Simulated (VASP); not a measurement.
A run of VASP 6.6.1 is set up as follows.

File INCAR:

```
PREC     = Accurate       # precision mode
ENCUT    = 400            # plane-wave cutoff, eV
EDIFF    = 1E-6           # SCF threshold, eV
ISMEAR   = -1             # smearing method
SIGMA    = 0.05           # smearing width, eV
LREAL    = F              # projectors in reciprocal space
LASPH    = T              # aspherical terms in the spheres
NELM     = 120            # most SCF steps
ALGO     = Normal         # electronic algorithm
ISIF     = 2              # what is computed and relaxed
LWAVE    = F              # write WAVECAR
LCHARG   = F              # write CHGCAR
GGA      = PS             # functional
NBANDS   = 56             # bands
GGA_COMPAT= F
```

Contents of KPOINTS:

```
regular mesh
0
Gamma
  6 4 3
```

Contents of POSCAR:

```
CdSn2Te
1.0
    3.2446380000     -3.2446380000      0.0000000000
    0.0000000000      0.0000000000      6.4892770000
   -6.5780755390     -6.5780755390      0.0000000000
Sn Te Cd
4 2 2
Direct
    0.0000000000      0.0136680000      0.0176750000
    0.0000000000      0.2645220000      0.2657830000
    0.5000000000      0.5136690000      0.2356890000
    0.5000000000      0.7645210000      0.9875810000
    0.0000000000      0.2319360000      0.7498850000
    0.5000000000      0.7319370000      0.5034800000
    0.0000000000      0.9898750000      0.4920900000
    0.5000000000      0.4898720000      0.7612710000
```

Potentials or basis: VASP PAW PBE potentials, release 64 (Sn_d, Te, Cd).

Command:

```sh
$ cat potpaw_PBE.64/Sn_d/POTCAR potpaw_PBE.64/Te/POTCAR potpaw_PBE.64/Cd/POTCAR > POTCAR
$ mpirun -np 1 vasp_std > vasp.out
```

(1) Predict the pressure.

(2) Estimate the largest force.

Results:

(1) 0.0 GPa.

(2) 0.013 eV/Å.

Caveat: the PAW data sets were made with another functional, which shifts forces and pressure a little.

Time and hardware: the PBEsol single point behind this (8 atoms in its input) took 7.6 min (wall time) on one MPI rank of Intel Xeon 8259CL. The host was shared with other jobs, which can slow a run.
